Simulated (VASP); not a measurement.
# SnRu4: single point with PBE

SnRu4:

```
Sn Ru
1.0
     6.16289    0.00000    0.00000
     0.00000    6.16289    0.00000
     0.00000    0.00000    2.67560
Sn Ru
1 4
Direct
  0.50000 0.50000 0.50000
  0.18703 0.18703 0.50000
  0.81297 0.81297 0.50000
  0.18703 0.81297 0.50000
  0.81297 0.18703 0.50000
```

The cell was generated, and may not be a known phase.

```yaml
Program: VASP 6.6.1
Task: single point
Functional: PBE
Potentials_or_basis: VASP PAW PBE potentials, release 64 (Sn_d, Ru_sv)
Cutoff: 560 eV
k_mesh: 6 × 6 × 14
Occupations: gaussian, width 0.1 eV
Spin: no spin polarisation
```

```yaml
Pressure: -0.2 GPa
Largest_force: 0.029 eV/Å
Band_gap_on_the_k_mesh: zero (bands 39 and 40 overlap by 1.18 eV)
```

Forces on the atoms (eV/Å):
```
Sn   0.000  0.000  0.000
Ru  -0.021 -0.021  0.000
Ru   0.021  0.021  0.000
Ru  -0.021  0.021  0.000
Ru   0.021 -0.021  0.000
```

Levels at points of the mesh, in eV from the Fermi level:
```csv
k point,band 36,band 37,band 38,band 39,band 40,band 41,band 42,band 43
"(0.00, 0.00, 0.00)",-0.76,-0.76,0.12,0.12,0.26,0.57,1.07,1.07
"(0.50, 0.00, 0.00)",-1.08,-1.06,-0.79,-0.72,0.95,0.95,1.06,1.07
"(0.50, 0.50, 0.00)",-1.33,-1.03,-0.73,-0.73,-0.01,0.99,0.99,1.11
"(0.00, 0.00, 0.50)",-1.24,-1.15,-0.33,1.02,1.55,1.55,2.14,2.40
"(0.50, 0.00, 0.50)",-0.88,-0.87,-0.57,-0.43,1.34,1.53,1.91,2.26
"(0.50, 0.50, 0.50)",-1.62,-0.60,-0.52,-0.52,0.14,1.13,1.92,2.50
```

Wall time 6.9 min on 1 thread of AMD EPYC 7R13 Processor (Zen 3) (shared host), peak memory 0.42 GiB.

Caveat: spin-orbit coupling is left out, which moves the levels of the heavy elements.
